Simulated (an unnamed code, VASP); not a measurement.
Hf4N in VASP and in the unnamed code

```
CELL_PARAMETERS angstrom
-2.24695 2.24695 4.59770
2.24695 -2.24695 4.59770
2.24695 2.24695 -4.59770
ATOMIC_POSITIONS crystal
Hf 0.75835 0.75835 0.00000
Hf 0.50000 0.00000 0.50000
Hf 0.00000 0.50000 0.50000
Hf 0.24165 0.24165 0.00000
N 0.00000 0.00000 0.00000
```

Change from the starting cell: species swapped into the SnF4 type (I4/mmm, No. 139).

Alike in both runs: functional PBE; k mesh 6 × 6 × 6; occupations gaussian, width 0.1 eV; no spin polarisation.

The unnamed code relaxed the structure, and its values are those at the end. VASP's run is a single point on that final structure, the one shown.

```csv
,VASP,unnamed code
version,VASP 6.6.1,unnamed code
potentials or method,"VASP PAW PBE potentials, release 64 (Hf_pv, N)","scalar-relativistic, plane waves, PAW"
plane-wave cutoff (eV),520,420
valence electrons in the cell,45,109
```

```tsv
	VASP	unnamed code	unnamed code less VASP
gap on the k mesh at the Fermi level (eV)	none	none	-
pressure (GPa)	-0.8	0.0	+0.83
rms of the force components (eV/Å)	0.026	0.000	-0.0258
```

A gap of «none» marks a metal or a gap that the smearing closes. The functional is the same, so the differences come from potentials, cutoffs and numerics. VASP's potentials hold 45 valence electrons a cell and the unnamed code's 109, so a difference there can come from the potentials and not from the codes.

Spin-orbit coupling is off throughout.

How long it took:

|  | VASP | unnamed code |
| --- | --- | --- |
| wall time | not given | 43 s |
| run on | 1 core | 1 thread |
| processor | Intel Xeon 8259CL | Intel Xeon 6985P-C (Granite Rapids) |
| launch command | `mpirun -np 1 vasp_std > vasp.out` | `dft run input.yaml --threads 1 --pin off --max-ram 2560MiB --backend cpu --events-out ev --progress --plain --runs-dir out` |

Each time is that of a single run on a host shared with other jobs, which can slow it. The unnamed code's time covers its whole relaxation, of 9 steps. The unnamed code was a development build. These times show the scale of the cost.
